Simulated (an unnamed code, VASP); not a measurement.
Two plane-wave programs on MgS

```xyz
2
Lattice="0.0000 2.5910 2.5910 2.5910 0.0000 2.5910 2.5910 2.5910 0.0000" Properties=species:S:1:pos:R:3 pbc="T T T"
Mg    0.0000    0.0000    0.0000
S     2.5910    2.5910    2.5910
```

Alike in both runs: task single point; functional PBEsol; k mesh 10 × 10 × 10; no spin polarisation.

|  | VASP | unnamed code |
| --- | --- | --- |
| version | VASP 6.6.1 | unnamed code |
| potentials or method | VASP PAW PBE potentials, release 64 (Mg, S) | scalar-relativistic, plane waves, PAW |
| plane-wave cutoff (eV) | 600 | 420 |
| occupations | gaussian, width 0.01 eV | fixed |
| valence electrons in the cell | 8 | 16 |

```tsv
	VASP	unnamed code	unnamed code less VASP
gap on the k mesh at the Fermi level (eV)	2.73	2.73	-0.003
least direct gap on the mesh (eV)	3.69	3.69	0.000
```

VASP's potentials were made for PBE, not for PBEsol. VASP's potentials hold 8 valence electrons a cell and the unnamed code's 16, so a difference there can come from the potentials and not from the codes.

Time and hardware:

|  | VASP | unnamed code |
| --- | --- | --- |
| wall time | not given | 1.3 s |
| run on | 1 core | 4 threads |
| processor | Intel Xeon 8259CL | AMD EPYC (Zen 3) |
| launch command | `mpirun -np 1 vasp_std > vasp.out` | `dft run input.yaml --threads 4 --pin off --max-ram 8192MiB --backend cpu --events-out ev --progress --plain --runs-dir out` |

Each run was timed once on a host shared with other jobs, which can slow it. A run may also have computed things that aren't shown. The unnamed code was a development build. These times show the scale of the cost.
